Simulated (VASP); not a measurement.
Here is a VASP 6.6.1 calculation.

INCAR

```
SYSTEM = Cs2SnI6
ALGO     = Normal         ! electronic algorithm
EDIFF    = 1E-6           ! SCF threshold, eV
ENCUT    = 500            ! plane-wave cutoff, eV
GGA      = PE             ! functional
GGA_COMPAT= .False.      
ISIF     = 2              ! what is computed and relaxed
ISMEAR   = -1             ! smearing method
LASPH    = .True.         ! aspherical terms in the spheres
LCHARG   = .False.        ! write CHGCAR
LREAL    = .False.        ! projectors in reciprocal space
LWAVE    = .False.        ! write WAVECAR
NBANDS   = 47             ! bands
NELM     = 120            ! most SCF steps
PREC     = Accurate       ! precision mode
SIGMA    = 0.02           ! smearing width, eV
```

File KPOINTS:

```
k-points
0
Gamma
  5 5 5
  0 0 0
```

Contents of POSCAR:

```
Cs2SnI6
1.0
    0.0000000000      5.8150000000      5.8150000000
    5.8150000000      0.0000000000      5.8150000000
    5.8150000000      5.8150000000      0.0000000000
Cs Sn I
2 1 6
Direct
    0.2500000000      0.2500000000      0.2500000000
    0.7500000000      0.7500000000      0.7500000000
    0.0000000000      0.0000000000      0.0000000000
    0.7512468976      0.2487531024      0.2487531024
    0.2487531024      0.7512468976      0.2487531024
    0.2487531024      0.7512468976      0.7512468976
    0.7512468976      0.2487531024      0.7512468976
    0.2487531024      0.2487531024      0.7512468976
    0.7512468976      0.7512468976      0.2487531024
```

Potentials or basis: VASP PAW PBE potentials, release 64 (Cs_sv, Sn_d, I).

Command:

```sh
$ cat potpaw_PBE.64/Cs_sv/POTCAR potpaw_PBE.64/Sn_d/POTCAR potpaw_PBE.64/I/POTCAR > POTCAR
$ mpirun -np 1 vasp_std > vasp.out
```

Question: Predict the pressure.

Answer: 1.1 GPa.

Question: What does it give for the largest force?

Answer: 0.005 eV/Å.

Question: What does it give for the band gap on the k mesh?

Answer: Zero (filled and empty bands touch).

Forces in eV/Å, atoms in the order of the input:
```
Cs   0.000  0.000  0.000
Cs   0.000  0.000  0.000
Sn   0.000  0.000  0.000
I    0.005  0.000  0.000
I    0.000  0.005  0.000
I   -0.005  0.000  0.000
I    0.000 -0.005  0.000
I    0.000  0.000  0.005
I    0.000  0.000 -0.005
```

Caveat: semilocal functionals underestimate gaps, and a narrow one can read as zero; spin-orbit coupling is left out, which moves the levels of the heavy elements.

Cost: the PBE single point behind this (9 atoms in its input) took 2.8 min (wall time) on one MPI rank of Intel Xeon 6975P-C (Granite Rapids). The host was shared with other jobs.
